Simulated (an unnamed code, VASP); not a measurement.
# HCl in VASP and in the unnamed code

INCAR

```
  ALGO = Fast
  EDIFF = 1E-6
  ENCUT = 520
  GGA = PS
  ISIF = 2
  ISMEAR = 0
  LASPH = True
  LCHARG = False
  LREAL = False
  LWAVE = False
  NBANDS = 11
  NELM = 60
  PREC = Accurate
  SIGMA = 0.15
```

KPOINTS

```
k-points
0
Gamma
  18 18 18
```

POSCAR

```
HCl
1.0
    0.0000000000      2.7116483897      2.7783498716
    2.5494563365      0.0000000000      2.7783498716
    2.5494563365      2.7116483897      0.0000000000
H Cl
1 1
Direct
    0.0000000000      0.0000000000      0.0000000000
    0.5000000000      0.5000000000      0.5000000000
```

Input for the unnamed code:

```yaml
crystal:
  lattice:
    - [0.0, 2.7116483897, 2.7783498716]
    - [2.5494563365, 0.0, 2.7783498716]
    - [2.5494563365, 2.7116483897, 0.0]
  atoms:
    - { symbol: H, position: [0.0, 0.0, 0.0] }
    - { symbol: Cl, position: [0.5, 0.5, 0.5] }
basis:
  ecutwfc: 420
kpoints:
  mp_grid: { grid: [18, 18, 18] }
hamiltonian:
  xc: pbesol
scf:
  occupations: { method: gaussian, width: 0.15 }
output:
  forces: true
  stress: true
  eigenvalues: true
```

Alike in both runs: task single point; functional PBEsol; k mesh 18 × 18 × 18; occupations gaussian, width 0.15 eV; no spin polarisation.

```csv
,VASP,unnamed code
version,VASP 6.6.1,unnamed code
potentials or method,"VASP PAW PBE potentials, release 64 (H, Cl)","scalar-relativistic, plane waves, PAW"
plane-wave cutoff (eV),520,420
valence electrons in the cell,8,8
```

The unnamed code gave:

- gap on the k mesh at the Fermi level (eV): none
- pressure (GPa): -10.8
- traceless stress, the component that is largest in VASP (GPa): -4.26

Question: Estimate VASP's values.

Answer: gap on the k mesh at the Fermi level (eV): none; pressure (GPa): -10.9; traceless stress, the component that is largest in VASP (GPa): -4.28.

VASP's potentials were made for PBE, not for PBEsol. A gap of «none» marks a metal or a gap that the smearing closes.

How long it took:

|  | VASP | unnamed code |
| --- | --- | --- |
| wall time | not given | 15 s |
| run on | 1 core | 1 thread |
| processor | virtual AMD Turin | Arm Neoverse V1 |
| launch command | `mpirun -np 1 vasp_std > vasp.out` | `dft run input.yaml --threads 1 --pin off --max-ram 2560MiB --backend cpu --events-out ev --progress --plain --runs-dir out` |

Each run was timed once on a shared host, so it is rough. A run may also have computed things that aren't shown. The unnamed code was a development build. These times show the scale of the cost.
